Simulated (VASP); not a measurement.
MoS2, 3 atoms in the cell. The cell holds a sheet with vacuum, 3 atoms: a = 3.141 Å, b = 3.141 Å, c = 30.040 Å, α = 90.00°, β = 90.00°, γ = 120.00°. 

* Program: VASP 6.6.1
* Task: single point
* Functional: PBEsol
* Potentials or basis: VASP PAW PBE potentials, release 64 (S, Mo_sv)
* Cutoff: 400 eV
* k mesh: 12 × 12 × 1
* Occupations: gaussian, width 0.03 eV
* Spin: no spin polarisation
* Dipole correction: yes
* Further INCAR settings: ALGO = Normal; EDIFF = 1e-06; NBANDS = 20; NELMDL = -8

Potentials or basis: VASP PAW PBE potentials, release 64 (S, Mo_sv).

Command:

```console
$ cat potpaw_PBE.64/S/POTCAR potpaw_PBE.64/Mo_sv/POTCAR > POTCAR
$ mpirun -np 1 vasp_std > vasp.out
```

Hardware: 1 thread of Intel(R) Xeon(R) Processor (Emerald Rapids), on a shared host.

Q: Estimate the wall time of this run.

A: It took 100 s on 1 thread of Intel(R) Xeon(R) Processor (Emerald Rapids), on a shared host, peak memory 0.29 GiB. Counts: scf iterations 26, k points 19.
